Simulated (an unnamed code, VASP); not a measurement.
## Ir: VASP beside the unnamed code

```xyz
1
Lattice="0.0000 1.9551 1.8098 1.9551 0.0000 1.8098 1.9551 1.9551 0.0000" Properties=species:S:1:pos:R:3 pbc="T T T"
Ir    0.0000    0.0000    0.0000
```

Alike in both runs: task single point; functional LDA; k mesh 22 × 22 × 22; occupations gaussian, width 0.15 eV; no spin polarisation.

|  | VASP | unnamed code |
| --- | --- | --- |
| version | VASP 6.6.1 | unnamed code |
| potentials or method | VASP PAW LDA potentials, release 64 (Ir_sv_GW) | scalar-relativistic, plane waves, PAW |
| plane-wave cutoff (eV) | 560 | 420 |
| valence electrons in the cell | 17 | 17 |

The unnamed code gave:

```
gap on the k mesh at the Fermi level (eV)                     : none
pressure (GPa)                                                : 1.5
traceless stress, the component that is largest in VASP (GPa) : 19.16
```

Task: What did VASP give for the same quantities?

Result: gap on the k mesh at the Fermi level (eV): none; pressure (GPa): 1.2; traceless stress, the component that is largest in VASP (GPa): 19.06.

The unnamed code warns that its potentials were made for another functional, while VASP's fit it. LDA's correlation is that of Perdew and Zunger in VASP and of Perdew and Wang (1992) in the unnamed code. A gap of «none» marks a metal or a gap that the smearing closes.

Spin-orbit coupling is off throughout.

How long it took:

- unnamed code: 8.7 s of wall time on 1 thread of an Intel Xeon Platinum 8223CL (Skylake/Cascade Lake), started by `dft run input.yaml --threads 1 --pin off --max-ram 2048MiB --backend cpu --events-out ev --progress --plain --runs-dir out`.

Each time is that of a single run on a host shared with other jobs, which can slow it. A run may also have computed things that aren't shown. The unnamed code was a development build. These times show the scale of the cost.
